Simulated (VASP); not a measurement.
Input of a VASP 6.6.1 run:

The input INCAR:

```
ALGO = Normal
EDIFF = 1E-6
ENCUT = 500
GGA = PS
GGA_COMPAT = F
ISIF = 2
ISMEAR = 0
LASPH = T
LCHARG = T
LELF = T
LREAL = F
LVHAR = T
LWAVE = F
NBANDS = 50
NELM = 120
PREC = Accurate
SIGMA = 0.01
```

File KPOINTS:

```
k-points
0
Gamma
  2 6 6
```

POSCAR

```
GeSe
1.0
   10.7900000000      0.0000000000      0.0000000000
    0.0000000000      3.8200000000      0.0000000000
    0.0000000000      0.0000000000      4.3800000000
Ge Se
4 4
Direct
    0.1210000000      0.7500000000      0.8940000000
    0.3790000000      0.2500000000      0.3940000000
    0.6210000000      0.7500000000      0.6060000000
    0.8790000000      0.2500000000      0.1060000000
    0.8520000000      0.7500000000      0.4970000000
    0.1480000000      0.2500000000      0.5030000000
    0.3520000000      0.7500000000      0.0030000000
    0.6480000000      0.2500000000      0.9970000000
```

Potentials or basis: VASP PAW PBE potentials, release 64 (Ge_d, Se).

Run with:

```bash
$ cat potpaw_PBE.64/Ge_d/POTCAR potpaw_PBE.64/Se/POTCAR > POTCAR
$ mpirun -np 1 vasp_std > vasp.out
```

**Question.** Estimate the pressure.

**Answer.** 0.0 GPa.

**Question.** Estimate the largest force.

**Answer.** 0.195 eV/Å.

Stress tensor (GPa, compression positive):
```
 0.74  0.00  0.00
 0.00  0.03  0.00
 0.00  0.00 -0.68
```

Caveat: the PAW data sets were made with another functional, which shifts forces and pressure a little.

The PBEsol single point behind this (8 atoms in its input) needed 7.2 min (wall time) on one MPI rank of Intel Xeon 8259CL. The host was shared with other jobs.
